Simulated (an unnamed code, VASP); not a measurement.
**One calculation of InP, two programs**

Contents of POSCAR:

```
InP
1.0
    0.0000000000      2.8356361294      3.0770474638
    2.8356361294      0.0000000000      3.0770474638
    2.8356361294      2.8356361294      0.0000000000
In P
1 1
Direct
    0.0000000000      0.0000000000      0.0000000000
    0.2500000000      0.2500000000      0.2500000000
```

The input INCAR.step1:

```
PREC = Accurate ; ENCUT = 520
EDIFF = 1E-5 ; ISMEAR = 0
SIGMA = 0.01 ; LREAL = False
LASPH = True ; NELM = 100
ALGO = Normal ; ISIF = 2
LWAVE = True ; LCHARG = False
GGA = PE ; NBANDS = 16
KPAR = 4
```

The input INCAR.step2:

```
PREC = Accurate ; ENCUT = 520
EDIFF = 1E-6 ; ISMEAR = 0
SIGMA = 0.01 ; LREAL = False
LASPH = True ; NELM = 100
ALGO = Normal ; ISIF = 2
LWAVE = False ; LCHARG = False
GGA = PE ; LHFCALC = True
HFSCREEN = 0.2079 ; PRECFOCK = Normal
ISTART = 1 ; NBANDS = 16
KPAR = 4
```

Contents of KPOINTS:

```
Automatic mesh
0
Gamma
  6 6 6
```

Input for the unnamed code:

```yaml
crystal:
  lattice:
    - [0.0, 2.8356361294, 3.0770474638]
    - [2.8356361294, 0.0, 3.0770474638]
    - [2.8356361294, 2.8356361294, 0.0]
  atoms:
    - { symbol: In, position: [0.0, 0.0, 0.0] }
    - { symbol: P, position: [0.25, 0.25, 0.25] }
kpoints:
  mp_grid: { grid: [6, 6, 6] }
  band_path:
    path:
      - [0.0, 0.0, 0.0]
      - [-0.5, -0.5, 0.0]
      - [-0.375, -0.375, 0.25]
      - [-0.375, 0.0, 0.375]
      - [0.0, 0.0, 0.5]
      - [-0.5, -0.25, 0.25]
    npoints: 1
hamiltonian:
  xc: hse06
scf:
  occupations: { method: fixed }
  n_extra_bands: 4
output:
  forces: true
  stress: true
  eigenvalues: true
  write_density: true
  write_potential: true
  elf: true
  volumetric_format: npy
```

Change from the starting cell: epitaxial_xy strain -4.0%.

Alike in both runs: task single point; functional HSE06; k mesh 6 × 6 × 6; no spin polarisation.

```csv
,VASP,unnamed code
version,VASP 6.6.1,unnamed code
potentials or method,"VASP PAW PBE potentials, release 64 (In_d, P)","plane waves, PAW"
plane-wave cutoff (eV),520,420
occupations,"gaussian, width 0.01 eV",fixed
valence electrons in the cell,18,18
```

The unnamed code gave:

* gap on the k mesh at the Fermi level (eV): 1.41
* pressure (GPa): 2.7
* traceless stress, the component that is largest in VASP (GPa): -2.93

Which values does VASP return?

gap on the k mesh at the Fermi level (eV): 1.41; pressure (GPa): 2.5; traceless stress, the component that is largest in VASP (GPa): -2.94.

The unnamed code's warnings: stress exchange threshold loose, stress scf threshold loose.

Cost of the runs:

- unnamed code: 34 s of wall time on 1 NVIDIA H100 GPU, with 2 threads of an AMD EPYC 7R13 (Zen 3).

Each run was timed once on a shared host, so it is rough. A run may also have computed things that aren't shown. The unnamed code was a development build. These times show the scale of the cost.
